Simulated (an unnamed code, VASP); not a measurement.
## Two plane-wave programs on GaSb

```xyz
2
Lattice="-1.6074 2.4554 2.8041 1.6074 -2.4554 2.8041 1.6074 2.4554 -2.8041" Properties=species:S:1:pos:R:3 pbc="T T T"
Ga    0.0000    0.0000    0.0000
Sb    0.0000    0.0000    2.8041
```

Change from the starting cell: strain +e along x and -e along y +0.0200, strain +e along z and -e/2 along x and y +0.0000.

Alike in both runs: task single point; functional LDA; k mesh 16 × 16 × 16; occupations gaussian, width 0.15 eV; no spin polarisation.

```csv
,VASP,unnamed code
version,VASP 6.6.1,unnamed code
potentials or method,"VASP PAW LDA potentials, release 64 (Ga_d, Sb)","scalar-relativistic, plane waves, PAW"
plane-wave cutoff (eV),520,420
valence electrons in the cell,18,28
```

|  | VASP | unnamed code | unnamed code less VASP |
| --- | --- | --- | --- |
| gap on the k mesh at the Fermi level (eV) | none | none | - |
| pressure (GPa) | 0.3 | 0.1 | -0.12 |
| traceless stress, the component that is largest in VASP (GPa) | 0.61 | 0.60 | -0.009 |

The unnamed code warns that its potentials were made for another functional, while VASP's fit it. LDA's correlation is that of Perdew and Zunger in VASP and of Perdew and Wang (1992) in the unnamed code. A gap of «none» marks a metal or a gap that the smearing closes. VASP's potentials hold 18 valence electrons a cell and the unnamed code's 28, so a difference there can come from the potentials and not from the codes.

Spin-orbit coupling is off throughout.

Cost of the runs:

|  | VASP | unnamed code |
| --- | --- | --- |
| wall time | not given | 24 s |
| run on | 1 core | 2 threads |
| processor | Intel Xeon 6975P-C (Granite Rapids) | Arm Neoverse N1 |
| launch command | `mpirun -np 1 vasp_std > vasp.out` | `dft run input.yaml --threads 2 --pin off --max-ram 4096MiB --backend cpu --events-out ev --progress --plain --runs-dir out` |

Each time is that of a single run on a shared host, so it is rough. A time includes anything else that the run computed. The unnamed code was a development build. These times show the scale of the cost.
